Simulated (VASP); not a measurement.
Write the native input for VASP 6.6.1 that does the following.

* Task: single point
* Functional: r2SCAN
* Potentials or basis: VASP PAW PBE potentials, release 64 (Ge_d)
* Cutoff: 520 eV
* k mesh: 20 × 20 × 18
* Occupations: gaussian, width 0.15 eV
* Spin: no spin polarisation
* Dipole correction: no
* Further INCAR settings: ALGO = Normal; EDIFF = 1e-06; NBANDS = 13

Crystal: Ge.

```
CELL_PARAMETERS angstrom
1.46701 -2.73054 0.00000
1.46701 2.73054 0.00000
0.00000 0.00000 2.69823
ATOMIC_POSITIONS crystal
Ge 0.50000 0.50000 0.00000
```

This cell differs from its parent crystal: strain +0.050 along x and y, +0.000 along z.

One way to write it, as run:

POSCAR

```
Ge
1.0
    1.4670064500     -2.7305418000      0.0000000000
    1.4670064500      2.7305418000      0.0000000000
    0.0000000000      0.0000000000      2.6982310000
Ge
1
Direct
    0.5000000000      0.5000000000      0.0000000000
```

INCAR.step1

```
SYSTEM = Ge
PREC = Accurate
ENCUT = 520
ISMEAR = 0
SIGMA = 0.15
LREAL = .FALSE.
LASPH = .TRUE.
NELM = 60
NBANDS = 13
GGA = PE
ALGO = Normal
EDIFF = 1E-4
LWAVE = .TRUE.
LCHARG = .FALSE.
```

INCAR.step2

```
SYSTEM = Ge
PREC = Accurate
ENCUT = 520
EDIFF = 1E-6
ISMEAR = 0
SIGMA = 0.15
LREAL = .FALSE.
LASPH = .TRUE.
NELM = 60
ALGO = Normal
ISIF = 2
LWAVE = .FALSE.
LCHARG = .FALSE.
METAGGA = R2SCAN
LMIXTAU = .TRUE.
NBANDS = 13
ISTART = 1
```

KPOINTS

```
Automatic mesh
0
G
  20 20 18
  0 0 0
```

Potentials or basis: VASP PAW PBE potentials, release 64 (Ge_d).

The run is started by

```bash
$ cat potpaw_PBE.64/Ge_d/POTCAR > POTCAR
$ cp INCAR.step1 INCAR
$ mpirun -np 1 vasp_std > vasp.out
$ cp INCAR.step2 INCAR
$ mpirun -np 1 vasp_std > vasp.out
```

Results of the run:

* Pressure: -7.7 GPa
* Band gap on the k mesh: zero (bands 7 and 8 overlap by 8.91 eV)

Caveat: the cell differs from its parent crystal (strain +0.050 along x and y, +0.000 along z); the stress differs along the axes, from -10 to -4 GPa; the PAW data sets were made with another functional, which shifts forces and pressure a little.

Wall time 13 min on 1 thread of Intel Xeon 8259CL (shared host), peak memory 0.38 GiB.
